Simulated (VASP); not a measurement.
# SiO2 (P4_2/mnm) in VASP: notebook, part 2 of 2

VASP 6.6.1. Earlier steps stand in the parts before.

## 3. Relaxation of shape and atoms at fixed volume, PBE (7.80 Å³/atom)

This run uses another cell than the first one, of 7.80 Å³/atom.

The input, INCAR:

```
  PREC = Accurate
  ENCUT = 600
  EDIFF = 1E-7
  ISMEAR = 0
  SIGMA = 0.02
  LREAL = F
  LASPH = T
  NELM = 120
  ALGO = Normal
  ISIF = 4
  LWAVE = F
  LCHARG = F
  GGA = PE
  IBRION = 2
  NSW = 50
  EDIFFG = -0.01
  GGA_COMPAT = F
  NELMIN = 4
```

The input, KPOINTS:

```
Automatic mesh
0
Gamma
  8 8 12
```

The input, POSCAR:

```
SiO2
1.0
    4.1932043763      0.0000000000      0.0000000000
    0.0000000000      4.1932043763      0.0000000000
    0.0000000000      0.0000000000      2.6633023786
Si O
2 4
Direct
    0.0000000000      0.0000000000      0.0000000000
    0.5000000000      0.5000000000      0.5000000000
    0.3069759206      0.3069759206      0.0000000000
    0.1930240794      0.8069759206      0.5000000000
    0.6930240794      0.6930240794      0.0000000000
    0.8069759206      0.1930240794      0.5000000000
```

Potentials or basis: VASP PAW PBE potentials, release 64 (Si, O).

On the command line:

```sh
cat potpaw_PBE.64/Si/POTCAR potpaw_PBE.64/O/POTCAR > POTCAR
mpirun -np 1 vasp_std > vasp.out
```

OUTCAR:

```text
PREC = Accurate
   ENCUT = 600
   EDIFF = 1E-7
   ISMEAR = 0
   LREAL = F
   LASPH = T
   NELM = 120
   ISIF = 4
   GGA = PE
   IBRION = 2
   NSW = 50
   EDIFFG = -0.01
   NELMIN = 4

 ion  position               nearest neighbor table
   1  0.000  0.000  0.000-   4 1.76   6 1.76   4 1.76   6 1.76   5 1.82   3 1.82
   2  0.500  0.500  0.500-   3 1.76   5 1.76   3 1.76   5 1.76   4 1.82   6 1.82
   3  0.307  0.307  0.000-   2 1.76   2 1.76   1 1.82
   4  0.193  0.807  0.500-   1 1.76   1 1.76   2 1.82
   5  0.693  0.693  0.000-   2 1.76   2 1.76   1 1.82
   6  0.807  0.193  0.500-   1 1.76   1 1.76   2 1.82

  LATTYP: Found a simple tetragonal cell.
 ALAT       =     4.1932043763
 C/A-ratio  =     0.6351472858

  Lattice vectors:

 A1 = (   4.1932043763,   0.0000000000,   0.0000000000)
 A2 = (   0.0000000000,   4.1932043763,   0.0000000000)
 A3 = (   0.0000000000,   0.0000000000,   2.6633023786)

Analysis of symmetry for initial positions (statically):
=====================================================================
 Subroutine PRICEL returns:
 Original cell was already a primitive cell.

 Routine SETGRP: Setting up the symmetry group for a
 simple tetragonal supercell.

 Subroutine GETGRP returns: Found 16 space group operations
 (whereof  8 operations were pure point group operations)
 out of a pool of 16 trial point group operations.

The static configuration has the point symmetry D_2h.
 The point group associated with its full space group is D_4h.

Analysis of symmetry for dynamics (positions and initial velocities):
=====================================================================
 Subroutine PRICEL returns:
 Original cell was already a primitive cell.

 Routine SETGRP: Setting up the symmetry group for a
 simple tetragonal supercell.

 Subroutine GETGRP returns: Found 16 space group operations
 (whereof  8 operations were pure point group operations)
 out of a pool of 16 trial point group operations.

The dynamic configuration has the point symmetry D_2h.
 The point group associated with its full space group is D_4h.

 Subroutine INISYM returns: Found 16 space group operations
 (whereof  8 operations are pure point group operations),
 and found     1 'primitive' translations

----------------------------------------------------------------------------------------

                                     Primitive cell

  volume of cell :      46.8287

  direct lattice vectors                    reciprocal lattice vectors
     4.193204376  0.000000000  0.000000000     0.238481102  0.000000000  0.000000000
     0.000000000  4.193204376  0.000000000     0.000000000  0.238481102  0.000000000
     0.000000000  0.000000000  2.663302379     0.000000000  0.000000000  0.375473701

  length of vectors
     4.193204376  4.193204376  2.663302379     0.238481102  0.238481102  0.375473701

  position of ions in fractional coordinates (direct lattice)
     0.000000000  0.000000000  0.000000000
     0.500000000  0.500000000  0.500000000
     0.306975921  0.306975921  0.000000000
     0.193024079  0.806975921  0.500000000
     0.693024079  0.693024079  0.000000000
     0.806975921  0.193024079  0.500000000

  ion indices of the primitive-cell ions
[... 58 lines left out ...]
  0.375000  0.125000  0.083333     16.000000
  0.500000  0.125000  0.083333      8.000000
 [... further k-points ...]
   k-points           NKPTS =    105   k-points in BZ     NKDIM =    105   number of bands    NBANDS=     20
   number of dos      NEDOS =    301   number of ions     NIONS =      6
   total plane-waves  NPLWV =  31104
   dimension x,y,z NGX =    36 NGY =   36 NGZ =   24
   dimension x,y,z NGXF=    72 NGYF=   72 NGZF=   48
   ions per type =               2   4
   NGX,Y,Z   is equivalent  to a cutoff of  14.27, 14.27, 14.98 a.u.
   NGXF,Y,Z  is equivalent  to a cutoff of  28.55, 28.55, 29.96 a.u.
 SYSTEM =  unknown system
   PREC   = accura    normal or accurate (medium, high low for compatibility)
   ISTART =      0    job   : 0-new  1-cont  2-samecut
   ICHARG =      2    charge: 1-file 2-atom 10-const
   ISPIN  =      1    spin polarized calculation?
   LNONCOLLINEAR =      F non collinear calculations
   LSORBIT =      F    spin-orbit coupling
   LASPH  =      T    aspherical Exc in radial PAW
   ENCUT  =  600.0 eV  44.10 Ry    6.64 a.u.   8.37  8.37  5.32*2*pi/ulx,y,z
   NELM   =    120;   NELMIN=  4; NELMDL= -5     # of ELM steps
   EDIFF  = 0.1E-06   stopping-criterion for ELM
   LREAL  =      F    real-space projection
   EDIFFG = -.1E-01   stopping-criterion for IOM
   NSW    =     50    number of steps for IOM
   IBRION =      2    ionic relax: 0-MD 1-quasi-New 2-CG
   NFREE  =      1    steps in history (QN), initial steepest desc. (CG)
   ISIF   =      4    stress and relaxation
   ISYM   =      2    0-nonsym 1-usesym 2-fastsym
   POTIM  = 0.5000    time-step for ionic-motion
   TEBEG  =    0.0;   TEEND  =   0.0 temperature during run
   PSTRESS=    0.0 pullay stress
   NELECT =      32.0000    total number of electrons
   NUPDOWN=      -1.0000    fix difference up-down
   EMIN   =  10.00;   EMAX   =-10.00  energy-range for DOS
   EFERMI =   0.00;   METHOD = LEGACY
   ISMEAR =     0;   SIGMA  =   0.02  broadening in eV -4-tet -1-fermi 0-gaus
   EFERMI_NEDOS =   21; number of points for ismear=-14 and -15
   IALGO  =     38    algorithm
   IMIX   =      4    mixing-type and parameters
     AMIX     =   0.40;   BMIX     =  1.00
     AMIX_MAG =   1.60;   BMIX_MAG =  1.00
  volume/ion in A,a.u.               =       7.80        52.67
  Fermi-wavevector in a.u.,A,eV,Ry     =   1.441963  2.724914 28.289995  2.079256
  Thomas-Fermi vector in A             =   2.560536
   LORBIT       =      0    0 simple, 1 ext, 2 COOP (PROOUT), +10 PAW based schemes
   GGA     = PE    functional components
   LHFCALC =     F    Hartree Fock is set to
   AEXX    =    0.0000 exact exchange contribution
   IVDW    =     0    specifies the selected vdW correction
   LEPSILON=     F    determine dielectric tensor
   LRPA    =     F    only Hartree local field effects (RPA)
 conjugate gradient relaxation of ions
 non-spin polarized calculation
 Gauss-broadening in eV      SIGMA  =   0.02
  energy-cutoff  :      600.00
  volume of cell :       46.83
 maximum number of plane-waves:      1590
 NGX is ok and might be reduce to    36

--------------------------------------- Ionic step        1  -------------------------------------------

 number of electron      32.0000006 magnetization

 Free energy of the ion-electron system (eV)
  ---------------------------------------------------
  ext. energy  EPLUGINS =         0.00000000
  ---------------------------------------------------
  free energy    TOTEN  =       -46.28459100 eV

  energy without entropy =      -46.28459100  energy(sigma->0) =      -46.28459100

------------------------ aborting loop because EDIFF is reached ----------------------------------------

  FORCE on cell =-STRESS in cart. coord.  units (eV):
  Direction    XX          YY          ZZ          XY          YZ          ZX
  --------------------------------------------------------------------------------------
  -------------------------------------------------------------------------------------
  Total        2.4711205      2.4711205      3.3497347      0.0000000      0.0000000      0.0000000
  in kB       84.5457875     84.5457875    114.6062913      0.0000000      0.0000000      0.0000000
  external PRESSURE =      94.5659554 kB  Pullay stress =       0.0000000 kB
[... 147 lines left out ...]
--------------------------------------- Ionic step        5  -------------------------------------------

 number of electron      31.9999999 magnetization

 Free energy of the ion-electron system (eV)
  ---------------------------------------------------
  ext. energy  EPLUGINS =         0.00000000
  ---------------------------------------------------
  free energy    TOTEN  =       -46.29112449 eV

  energy without entropy =      -46.29112449  energy(sigma->0) =      -46.29112449

 E-fermi :   8.3341     XC(G=0): -12.2444

 val. band max:        8.1753293810   @ k =   0.0000   0.0000   0.0000
 cond. band min:      13.6475461189   @ k =   0.0000   0.0000   0.0000
 fundamental gap:      5.4722167378
 Fermi energy:         8.3341448757

 k-point     1 :       0.0000    0.0000    0.0000
  band No.  band energies     occupation
      1     -14.3460      2.00000
      2     -10.7439      2.00000
      3     -10.7439      2.00000
      4     -10.4754      2.00000
      5      -2.7139      2.00000
      6       1.7669      2.00000
[... 541 lines left out ...]
     19      17.6942      0.00000
     20      17.6942      0.00000

 [... further k-points ...]

------------------------ aborting loop because EDIFF is reached ----------------------------------------

  FORCE on cell =-STRESS in cart. coord.  units (eV):
  Direction    XX          YY          ZZ          XY          YZ          ZX
  --------------------------------------------------------------------------------------
  -------------------------------------------------------------------------------------
  Total        2.4043769      2.4043769      2.4054322     -0.0000000      0.0000000      0.0000000
  in kB       82.2622508     82.2622508     82.2983582     -0.0000000      0.0000000      0.0000000
  external PRESSURE =      82.2742866 kB  Pullay stress =       0.0000000 kB
[... 21 lines left out ...]
  FREE ENERGIE OF THE ION-ELECTRON SYSTEM (eV)
  ---------------------------------------------------
  free  energy   TOTEN  =       -46.2911244878 eV

  energy  without entropy=      -46.2911244878  energy(sigma->0) =      -46.29112449

 reached required accuracy - stopping structural energy minimisation
```

It took 6.8 min on 1 thread of Oxide Virtual Turin-like, shared host; peak memory 0.2 GiB.

Results:

| Property | Result |
| --- | --- |
| Free energy | -46.2911 eV |
| Energy gained by relaxing | 1.1 meV/atom |
| Ionic steps | 5 |
| Pressure after relaxing | 8.2 GPa |
| Band gap on the k mesh | 5.47 eV |

Step by step:
```
step  energy change (eV)  largest force (eV/Å)  pressure (GPa)  volume (Å³)
   1              0.0000                0.2381            9.46        46.83
   2             -0.0058                0.1015            8.04        46.83
   3             -0.0061                0.0397            8.28        46.83
   4             -0.0065                0.0137            8.21        46.83
   5             -0.0065                0.0003            8.23        46.83
```

Final structure:
```
CELL_PARAMETERS angstrom
4.18144 0.00000 0.00000
0.00000 4.18144 0.00000
0.00000 0.00000 2.67830
ATOMIC_POSITIONS crystal
Si 0.00000 0.00000 0.00000
Si 0.50000 0.50000 0.50000
O 0.30553 0.30553 0.00000
O 0.19447 0.80553 0.50000
O 0.69447 0.69447 0.00000
O 0.80553 0.19447 0.50000
```

A k mesh can miss the band edges.

## 4. Relaxation of shape and atoms at fixed volume, PBE (8.29 Å³/atom)

This run uses another cell than the first one, of 8.29 Å³/atom.

The input, INCAR:

```
ALGO = Normal
EDIFF = 1E-7
EDIFFG = -0.01
ENCUT = 600
GGA = PE
GGA_COMPAT = F
IBRION = 2
ISIF = 4
ISMEAR = 0
LASPH = T
LCHARG = F
LREAL = F
LWAVE = F
NELM = 120
NELMIN = 4
NSW = 50
PREC = Accurate
SIGMA = 0.02
```

The input, KPOINTS:

```
k-points
0
Gamma
  8 8 12
```

POSCAR, as its differences from that of step 3:

```diff
@@ -2,5 +2,5 @@
 1.0
-    4.1932043763      0.0000000000      0.0000000000
-    0.0000000000      4.1932043763      0.0000000000
-    0.0000000000      0.0000000000      2.6633023786
+    4.2779384052      0.0000000000      0.0000000000
+    0.0000000000      4.2779384052      0.0000000000
+    0.0000000000      0.0000000000      2.7171209670
 Si O
```

On the command line:

```sh
cat potpaw_PBE.64/Si/POTCAR potpaw_PBE.64/O/POTCAR > POTCAR
mpirun -np 1 vasp_std > vasp.out
```

It took 6 min on 1 thread of Oxide Virtual Turin-like, shared host; peak memory 0.2 GiB.

It converged, with:

```
Free energy               : -46.3002 eV
Energy gained by relaxing : 0.7 meV/atom
Ionic steps               : 5
Pressure after relaxing   : -7.4 GPa
Band gap on the k mesh    : 4.61 eV
```

The path:
| step | energy change (eV) | largest force (eV/Å) | pressure (GPa) | volume (Å³) |
| --- | --- | --- | --- | --- |
| 1 | 0.0000 | 0.1825 | -8.54 | 49.73 |
| 2 | -0.0038 | 0.0347 | -7.57 | 49.73 |
| 3 | -0.0038 | 0.0301 | -7.59 | 49.73 |
| 4 | -0.0042 | 0.0068 | -7.40 | 49.73 |
| 5 | -0.0042 | 0.0001 | -7.43 | 49.73 |

Final structure:
```
CELL_PARAMETERS angstrom
4.28782 0.00000 0.00000
0.00000 4.28782 0.00000
0.00000 0.00000 2.70461
ATOMIC_POSITIONS crystal
Si 0.00000 0.00000 0.00000
Si 0.50000 0.50000 0.50000
O 0.30838 0.30838 0.00000
O 0.19162 0.80838 0.50000
O 0.69162 0.69162 0.00000
O 0.80838 0.19162 0.50000
```

Levels at points of the mesh, in eV from the valence-band top:
| k point | band 13 | band 14 | band 15 | band 16 | band 17 | band 18 | band 19 | band 20 |
| --- | --- | --- | --- | --- | --- | --- | --- | --- |
| (0.00, 0.00, 0.00) | -2.50 | -0.82 | -0.82 | 0.00 | 4.61 | 6.54 | 8.17 | 8.17 |
| (0.50, 0.00, 0.00) | -2.55 | -2.55 | -1.03 | -1.03 | 6.96 | 6.96 | 8.77 | 8.77 |
| (0.50, 0.50, 0.00) | -2.39 | -2.39 | -2.08 | -2.08 | 6.69 | 6.69 | 9.58 | 9.58 |
| (0.00, 0.00, 0.50) | -2.69 | -2.69 | -2.47 | -2.47 | 8.28 | 8.28 | 11.67 | 11.67 |
| (0.50, 0.00, 0.50) | -2.14 | -2.14 | -1.58 | -1.58 | 8.16 | 8.16 | 9.07 | 9.07 |
| (0.50, 0.50, 0.50) | -1.72 | -1.72 | -1.39 | -1.39 | 6.56 | 6.56 | 10.36 | 10.36 |

## 5. The runs side by side

```tsv
cell	gap on the mesh (eV)	pressure (GPa)
relaxed from a = 4.140, b = 4.140, c = 2.648 Å, 6 atoms, atomic positions A	5.98	18.7
relaxed from a = 4.193, b = 4.193, c = 2.663 Å, 6 atoms, atomic positions B	5.47	8.2
relaxed from a = 4.278, b = 4.278, c = 2.717 Å, 6 atoms, atomic positions B	4.61	-7.4
```

Alike in all rows: task relaxation of shape and atoms at fixed volume; level PBE; potentials or basis VASP PAW PBE potentials, release 64 (Si, O); no spin polarisation; k mesh 8 × 8 × 12; cutoff (eV) 600; smearing gaussian 0.02 eV.

Total energies depend on the potentials used, so only differences within one code and one set of settings carry meaning.
